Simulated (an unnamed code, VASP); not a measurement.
# Te2Mo in VASP and in the unnamed code

The input INCAR:

```
SYSTEM = Te2Mo
PREC = Accurate
ENCUT = 600
EDIFF = 1E-6
ISMEAR = -1
SIGMA = 0.05
LREAL = .FALSE.
LASPH = .TRUE.
NELM = 60
ALGO = Normal
ISIF = 3
LWAVE = .FALSE.
LCHARG = .FALSE.
GGA = PE
IBRION = 2
NSW = 60
EDIFFG = -0.01
```

The input KPOINTS:

```
Automatic mesh
0
G
  9 9 2
  0 0 0
```

File POSCAR:

```
Te2Mo
1.0
    3.5182000000      0.0000000000      0.0000000000
   -1.7591000000      3.0468505756      0.0000000000
    0.0000000000      0.0000000000     13.9736000000
Te Mo
4 2
Direct
    0.6666666667      0.3333333333      0.3790000000
    0.3333333333      0.6666666667      0.8790000000
    0.6666666667      0.3333333333      0.1210000000
    0.3333333333      0.6666666667      0.6210000000
    0.6666666667      0.3333333333      0.7500000000
    0.3333333333      0.6666666667      0.2500000000
```

The input input.yaml:

```yaml
crystal:
  lattice:
    - [3.5182, 0.0, 0.0]
    - [-1.7591, 3.0468505756, 0.0]
    - [0.0, 0.0, 13.9736]
  atoms:
    - { symbol: Te, position: [0.6666666667, 0.3333333333, 0.379] }
    - { symbol: Te, position: [0.3333333333, 0.6666666667, 0.879] }
    - { symbol: Te, position: [0.6666666667, 0.3333333333, 0.121] }
    - { symbol: Te, position: [0.3333333333, 0.6666666667, 0.621] }
    - { symbol: Mo, position: [0.6666666667, 0.3333333333, 0.75] }
    - { symbol: Mo, position: [0.3333333333, 0.6666666667, 0.25] }
hamiltonian:
  xc: pbe
  pseudopotentials: { kind: paw }
kpoints:
  mp_grid: { grid: [9, 9, 2] }
scf:
  occupations: { method: fermi_dirac, width: 0.05 }
output:
  forces: true
  stress: true
  eigenvalues: true
  write_density: true
  write_potential: true
  elf: true
  volumetric_format: npy
relax:
  f_tol: 0.01
  max_steps: 40
  cell: { stress_tol: 0.05 }
```

Alike in both runs: task relaxation of cell and atoms; functional PBE; k mesh 9 × 9 × 2; occupations fermi-dirac, width 0.05 eV; no spin polarisation.

```csv
,VASP,unnamed code
version,VASP 6.6.1,unnamed code
potentials or method,"VASP PAW PBE potentials, release 64 (Te, Mo_sv)",unnamed-code PAW
plane-wave cutoff (eV),600,420
valence electrons in the cell,52,92
```

VASP gave:

```
gap on the k mesh at the Fermi level, each at its own relaxed structure (eV)  : 1.03
relaxed volume (Å³/atom)                                                      : 27.73
relaxed length of the cell vector where the two differ most in proportion (Å) : 15.199
```

Task: What did the unnamed code give for the same quantities?

Result: gap on the k mesh at the Fermi level, each at its own relaxed structure (eV): 1.03; relaxed volume (Å³/atom): 27.78; relaxed length of the cell vector where the two differ most in proportion (Å): 15.214.

VASP's potentials hold 52 valence electrons a cell and the unnamed code's 92, so a difference there can come from the potentials and not from the codes.

Neither program's run includes spin-orbit coupling. Noted on the unnamed code's run: odd divisions of the mesh miss points on the zone boundary, where band edges often lie, so the gap on the mesh can be too wide; the plane-wave basis is chosen anew once the cell has moved, so the energies of steps on either side of that aren't comparable.

Cost of the runs:

|  | VASP | unnamed code |
| --- | --- | --- |
| wall time | not given | 98 s |
| run on | 1 core | 2 threads |
| processor | Intel Xeon 6975P-C (Granite Rapids) | Intel Xeon at 2.5 GHz (Skylake/Cascade Lake) |
| launch command | `mpirun -np 1 vasp_std > vasp.out` | `dft run input.yaml --threads 2 --pin off --max-ram 5632MiB --backend cpu --events-out ev --progress --plain --runs-dir out` |

Each run was timed once on a shared host, so it is rough. The unnamed code's time covers its whole relaxation, of 8 steps. The unnamed code was a development build. These times show the scale of the cost.
